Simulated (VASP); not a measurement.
A run of VASP 6.6.1:

File INCAR:

```
  ALGO = Normal
  EDIFF = 1E-6
  ENCUT = 500
  GGA = PE
  GGA_COMPAT = F
  ISIF = 2
  ISMEAR = 0
  IVDW = 12
  LASPH = T
  LCHARG = F
  LREAL = F
  LWAVE = F
  NBANDS = 12
  NELM = 120
  PREC = Accurate
  SIGMA = 0.1
```

File KPOINTS:

```
k-points
0
Gamma
  18 18 18
```

Contents of POSCAR:

```
Au
1.0
    0.0000000000      2.0516124950      2.0516124950
    2.0516124950      0.0000000000      2.0516124950
    2.0516124950      2.0516124950      0.0000000000
Au
1
Direct
    0.0000000000      0.0000000000      0.0000000000
```

Potentials or basis: VASP PAW PBE potentials, release 64 (Au).

Command:

```sh
$ cat potpaw_PBE.64/Au/POTCAR > POTCAR
$ mpirun -np 1 vasp_std > vasp.out
```

Hardware: 1 thread of Intel Xeon 8481C (shared host).

How long does it take, and how much memory?

Run time: 29 s on 1 thread of Intel Xeon 8481C (shared host), peak memory 0.18 GiB. Counts: scf iterations 11, k points 195.
